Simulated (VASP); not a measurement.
The system is MgSi2N.

```
CELL_PARAMETERS angstrom
0.00000 3.91239 3.91239
3.91239 0.00000 3.91239
3.91239 3.91239 0.00000
ATOMIC_POSITIONS crystal
Mg 0.00000 0.00000 0.00000
Mg 0.25000 0.25000 0.25000
Si 0.12500 0.12500 0.12500
Si 0.62500 0.12500 0.12500
Si 0.12500 0.62500 0.12500
Si 0.12500 0.12500 0.62500
N 0.50000 0.50000 0.50000
N 0.75000 0.75000 0.75000
```

The cell was generated, and may not be a known phase.

Base run:

```yaml
Program: VASP 6.6.1
Functional: PBE
Potentials_or_basis: VASP PAW PBE potentials, release 64 (Mg, Si, N)
Cutoff: 600 eV
k_mesh: 4 × 4 × 4
Occupations: gaussian, width 0.1 eV
Spin: collinear spin, ferromagnetic start
Starting_moments: "[0.0, 0.0, 0.0, 0.0, 0.0, 0.0, 1.0, 1.0] μB"
```

Its results: pressure 113.8 GPa.

Q: The run is repeated on the same cell with these changes: spin from collinear spin, ferromagnetic start to no spin polarisation; further incar settings from ALGO = Normal; EDIFF = 1e-06; NBANDS = 29 to ALGO = Normal; EDIFF = 1e-06; NBANDS = 25. What comes out?

A: Pressure 109.3 GPa.

Caveats: atoms lie so close that the PAW spheres overlap strongly, which falsifies energies and pressures; the cell stands under pressure.

Cost: of two timed runs behind this (PBE single point; inputs of 8 atoms), the shorter took 57 s of wall time and the longer 2 min, on one MPI rank of Intel Xeon (Emerald Rapids) or Intel Xeon 8481C. Launch command: `mpirun -np 1 vasp_std > vasp.out`. The hosts were shared, so the times are rough.
